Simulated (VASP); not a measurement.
# Ce (Fm-3m) in VASP: single point with PBE

Aim: the single point of Ce with PBE.

Program: VASP 6.6.1. These are calculated values, not measurements. Logs are shortened: lines on timing, memory, paths and dates and some standing lists are left out, and cuts for length are marked.

### Step 1. The cell of the first run

The structure is cubic, space group Fm-3m (No. 225). The conventional cell has a = 4.740 Å, b = 4.740 Å, c = 4.740 Å, α = 90.00°, β = 90.00°, γ = 90.00°. Ce (site symmetry m-3m) has 12 Ce at 3.35 Å within 4.4 Å.

### Step 2. Single point, PBE, collinear spin, ferromagnetic start (26.63 Å³/atom)

Contents of INCAR:

```
SYSTEM = Ce
PREC = Accurate
ENCUT = 500
EDIFF = 1E-6
ISMEAR = 0
SIGMA = 0.05
LREAL = .FALSE.
LASPH = .TRUE.
NELM = 200
ALGO = Normal
ISIF = 2
LWAVE = .FALSE.
LCHARG = .FALSE.
ISPIN = 2
MAGMOM = 0.21
LORBIT = 11
LMAXMIX = 6
GGA = PE
NBANDS = 16
GGA_COMPAT = .FALSE.
```

Contents of KPOINTS:

```
regular mesh
0
G
  6 6 6
  0 0 0
```

Contents of POSCAR:

```
Ce
1.0
    0.0000000000      2.3701945939      2.3701945939
    2.3701945939      0.0000000000      2.3701945939
    2.3701945939      2.3701945939      0.0000000000
Ce
1
Direct
    0.0000000000      0.0000000000      0.0000000000
```

Potentials or basis: VASP PAW PBE potentials, release 64 (Ce).

Started as:

```
cat potpaw_PBE.64/Ce/POTCAR > POTCAR
mpirun -np 1 vasp_std > vasp.out
```

OUTCAR:

```text
SYSTEM = Ce
   PREC = Accurate
   ENCUT = 500
   EDIFF = 1E-6
   ISMEAR = 0
   LREAL = .FALSE.
   LASPH = .TRUE.
   NELM = 200
   ISIF = 2
   ISPIN = 2
   LORBIT = 11
   GGA = PE

 ion  position               nearest neighbor table
   1  0.000  0.000  0.000-

  LATTYP: Found a face centered cubic cell.
 ALAT       =     4.7403891878

  Lattice vectors:

 A1 = (   0.0000000000,   2.3701945939,   2.3701945939)
 A2 = (   2.3701945939,   0.0000000000,   2.3701945939)
 A3 = (   2.3701945939,   2.3701945939,   0.0000000000)

Analysis of symmetry for initial positions (statically):
=====================================================================
 Subroutine PRICEL returns:
 Original cell was already a primitive cell.

 Routine SETGRP: Setting up the symmetry group for a
 face centered cubic supercell.

 Subroutine GETGRP returns: Found 48 space group operations
 (whereof 48 operations were pure point group operations)
 out of a pool of 48 trial point group operations.

The static configuration has the point symmetry O_h .

Analysis of symmetry for dynamics (positions and initial velocities):
=====================================================================
 Subroutine PRICEL returns:
 Original cell was already a primitive cell.

 Routine SETGRP: Setting up the symmetry group for a
 face centered cubic supercell.

 Subroutine GETGRP returns: Found 48 space group operations
 (whereof 48 operations were pure point group operations)
 out of a pool of 48 trial point group operations.

The dynamic configuration has the point symmetry O_h .

Analysis of structural, dynamic, and magnetic symmetry:
=====================================================================
 Subroutine PRICEL returns:
 Original cell was already a primitive cell.

 Routine SETGRP: Setting up the symmetry group for a
 face centered cubic supercell.

 Subroutine GETGRP returns: Found 48 space group operations
 (whereof 48 operations were pure point group operations)
 out of a pool of 48 trial point group operations.

The overall configuration has the point symmetry O_h .

 Subroutine INISYM returns: Found 48 space group operations
 (whereof 48 operations are pure point group operations),
 and found     1 'primitive' translations

----------------------------------------------------------------------------------------

                                     Primitive cell

  volume of cell :      26.6307

  direct lattice vectors                    reciprocal lattice vectors
     0.000000000  2.370194594  2.370194594    -0.210953143  0.210953143  0.210953143
     2.370194594  0.000000000  2.370194594     0.210953143 -0.210953143  0.210953143
     2.370194594  2.370194594  0.000000000     0.210953143  0.210953143 -0.210953143

  length of vectors
     3.351961340  3.351961340  3.351961340     0.365381562  0.365381562  0.365381562

  position of ions in fractional coordinates (direct lattice)
     0.000000000  0.000000000  0.000000000

  ion indices of the primitive-cell ions
   primitive index   ion index
                 1           1

----------------------------------------------------------------------------------------

 KPOINTS: regular mesh

Automatic generation of k-mesh.
 Grid dimensions read from file:
 generate k-points for:    6    6    6

 Generating k-lattice:

  Cartesian coordinates                     Fractional coordinates (reciprocal lattice)
    -0.035158857  0.035158857  0.035158857     0.166666667  0.000000000  0.000000000
     0.035158857 -0.035158857  0.035158857     0.000000000  0.166666667  0.000000000
     0.035158857  0.035158857 -0.035158857     0.000000000  0.000000000  0.166666667

  Length of vectors
     0.060896927  0.060896927  0.060896927

  Shift w.r.t. Gamma in fractional coordinates (k-lattice)
     0.000000000  0.000000000  0.000000000

 Subroutine IBZKPT returns following result:
 ===========================================

 Found     16 irreducible k-points:

 Following reciprocal coordinates:
            Coordinates               Weight
  0.000000  0.000000  0.000000      1.000000
  0.166667  0.000000  0.000000      8.000000
  0.333333  0.000000  0.000000      8.000000
  0.500000  0.000000  0.000000      4.000000
  0.166667  0.166667  0.000000      6.000000
  0.333333  0.166667  0.000000     24.000000
[... 8 lines left out ...]
 -0.333333  0.333333  0.166667     24.000000
 -0.333333  0.500000  0.166667     12.000000
   k-points           NKPTS =     16   k-points in BZ     NKDIM =     16   number of bands    NBANDS=     16
   number of dos      NEDOS =    301   number of ions     NIONS =      1
   total plane-waves  NPLWV =  13824
   dimension x,y,z NGX =    24 NGY =   24 NGZ =   24
   dimension x,y,z NGXF=    48 NGYF=   48 NGZF=   48
   ions per type =               1
   NGX,Y,Z   is equivalent  to a cutoff of  11.90, 11.90, 11.90 a.u.
   NGXF,Y,Z  is equivalent  to a cutoff of  23.81, 23.81, 23.81 a.u.
 SYSTEM =  Ce
   PREC   = accura    normal or accurate (medium, high low for compatibility)
   ISTART =      0    job   : 0-new  1-cont  2-samecut
   ICHARG =      2    charge: 1-file 2-atom 10-const
   ISPIN  =      2    spin polarized calculation?
   LNONCOLLINEAR =      F non collinear calculations
   LSORBIT =      F    spin-orbit coupling
   LASPH  =      T    aspherical Exc in radial PAW
   ENCUT  =  500.0 eV  36.75 Ry    6.06 a.u.   6.11  6.11  6.11*2*pi/ulx,y,z
   NELM   =    200;   NELMIN=  2; NELMDL= -5     # of ELM steps
   EDIFF  = 0.1E-05   stopping-criterion for ELM
   LREAL  =      F    real-space projection
   EDIFFG = 0.1E-04   stopping-criterion for IOM
   NSW    =      0    number of steps for IOM
   IBRION =     -1    ionic relax: 0-MD 1-quasi-New 2-CG
   NFREE  =      0    steps in history (QN), initial steepest desc. (CG)
   ISIF   =      2    stress and relaxation
   ISYM   =      2    0-nonsym 1-usesym 2-fastsym
   POTIM  = 0.5000    time-step for ionic-motion
   TEBEG  =    0.0;   TEEND  =   0.0 temperature during run
   PSTRESS=    0.0 pullay stress
   NELECT =      12.0000    total number of electrons
   NUPDOWN=      -1.0000    fix difference up-down
   EMIN   =  10.00;   EMAX   =-10.00  energy-range for DOS
   EFERMI =   0.00;   METHOD = LEGACY
   ISMEAR =     0;   SIGMA  =   0.05  broadening in eV -4-tet -1-fermi 0-gaus
   EFERMI_NEDOS =   21; number of points for ismear=-14 and -15
   IALGO  =     38    algorithm
   IMIX   =      4    mixing-type and parameters
     AMIX     =   0.40;   BMIX     =  1.00
     AMIX_MAG =   1.60;   BMIX_MAG =  1.00
  volume/ion in A,a.u.               =      26.63       179.71
  Fermi-wavevector in a.u.,A,eV,Ry     =   1.255089  2.371775 21.432561  1.575249
  Thomas-Fermi vector in A             =   2.388863
   LORBIT       =     11    0 simple, 1 ext, 2 COOP (PROOUT), +10 PAW based schemes
   GGA     = PE    functional components
   LHFCALC =     F    Hartree Fock is set to
   AEXX    =    0.0000 exact exchange contribution
   IVDW    =     0    specifies the selected vdW correction
   LEPSILON=     F    determine dielectric tensor
   LRPA    =     F    only Hartree local field effects (RPA)
 spin polarized calculation
 Gauss-broadening in eV      SIGMA  =   0.05
  energy-cutoff  :      500.00
  volume of cell :       26.63
 maximum number of plane-waves:       692
   NGX = 13   NGY = 13   NGZ = 13

 number of electron      12.0000000 magnetization       0.0109818

 Free energy of the ion-electron system (eV)
  ---------------------------------------------------
  ext. energy  EPLUGINS =         0.00000000
  ---------------------------------------------------
  free energy    TOTEN  =        -5.97244740 eV

  energy without entropy =       -5.96806406  energy(sigma->0) =       -5.97025573

 E-fermi :   9.3673     XC(G=0): -11.2609

 val. band max:        9.3494024253   @ k =   0.3333   0.0000   0.0000
 cond. band min:       9.4081987200   @ k =   0.3333   0.1667   0.0000
 fundamental gap:      0.0587962947
 Fermi energy:         9.3673370421

 spin component 1

 k-point     1 :       0.0000    0.0000    0.0000
  band No.  band energies     occupation
      1     -25.4227      1.00000
      2      -6.6161      1.00000
      3      -6.6161      1.00000
      4      -6.6161      1.00000
      5       6.4496      1.00000
      6       9.1227      1.00000
[... 8 lines left out ...]
     15      11.0506      0.00000
     16      14.4371      0.00000
[... 267 lines left out ...]
 k-point    16 :      -0.3333    0.5000    0.1667
  band No.  band energies     occupation
      1     -24.7359      1.00000
      2      -8.8707      1.00000
      3      -8.0828      1.00000
      4      -7.7008      1.00000
      5       7.6070      1.00000
      6       8.4457      1.00000
[... 8 lines left out ...]
     15      14.5096      0.00000
     16      18.1456      0.00000
 Fermi energy:         9.3673370421

 spin component 2

 k-point     1 :       0.0000    0.0000    0.0000
  band No.  band energies     occupation
      1     -25.4181      1.00000
      2      -6.6121      1.00000
      3      -6.6121      1.00000
      4      -6.6121      1.00000
      5       6.4526      1.00000
      6       9.1281      1.00000
[... 8 lines left out ...]
     15      11.0530      0.00000
     16      14.4403      0.00000
[... 267 lines left out ...]
 k-point    16 :      -0.3333    0.5000    0.1667
  band No.  band energies     occupation
      1     -24.7311      1.00000
      2      -8.8670      1.00000
      3      -8.0790      1.00000
      4      -7.6970      1.00000
      5       7.6096      1.00000
      6       8.4488      1.00000
[... 8 lines left out ...]
     15      14.5130      0.00000
     16      18.1482      0.00000

------------------------ aborting loop because EDIFF is reached ----------------------------------------

  FORCE on cell =-STRESS in cart. coord.  units (eV):
  Direction    XX          YY          ZZ          XY          YZ          ZX
  --------------------------------------------------------------------------------------
  -------------------------------------------------------------------------------------
  Total       -0.1645026     -0.1645026     -0.1645026     -0.0000000      0.0000000      0.0000000
  in kB       -9.8969506     -9.8969506     -9.8969506     -0.0000000      0.0000000      0.0000000
  external PRESSURE =      -9.8969506 kB  Pullay stress =       0.0000000 kB

 VOLUME and BASIS-vectors are now :
 -----------------------------------------------------------------------------
  energy-cutoff  :      500.00
  volume of cell :       26.63
      direct lattice vectors                 reciprocal lattice vectors
     0.000000000  2.370194594  2.370194594    -0.210953143  0.210953143  0.210953143
     2.370194594  0.000000000  2.370194594     0.210953143 -0.210953143  0.210953143
     2.370194594  2.370194594  0.000000000     0.210953143  0.210953143 -0.210953143

 POSITION                                       TOTAL-FORCE (eV/Angst)
 -----------------------------------------------------------------------------------
      0.00000      0.00000      0.00000         0.000000     -0.000000      0.000000
 -----------------------------------------------------------------------------------
    total drift:                                0.000000      0.000000      0.000000

  FREE ENERGIE OF THE ION-ELECTRON SYSTEM (eV)
  ---------------------------------------------------
  free  energy   TOTEN  =        -5.9724473958 eV

  energy  without entropy=       -5.9680640586  energy(sigma->0) =       -5.97025573

 total charge

# of ion       s       p       d       f       tot
--------------------------------------------------
    1        2.087   5.565   1.239   1.023   9.914

 magnetization (x)

# of ion       s       p       d       f       tot
--------------------------------------------------
    1        0.000   0.000   0.000   0.008   0.009
```

It took 32 s on 1 thread of Intel Xeon 8481C, shared host; peak memory 0.16 GiB.

What came out:

- Free energy: -5.9724 eV
- Pressure: -1.0 GPa
- Band gap on the k mesh: zero (filled and empty bands overlap)
- Net moment: 0.01 μB per cell
- Valence electrons inside the program's atomic spheres: Ce 9.91

Caveat: the k points lie up to 0.38 Å⁻¹ apart; the magnetic or orbital state may not be the lowest; spin-orbit coupling is left out, which moves the levels of the heavy elements; semilocal functionals describe open f shells poorly, which spoils levels, moments and volumes.

The gap in the log of VASP goes by the Fermi energy; the results here count the filled bands.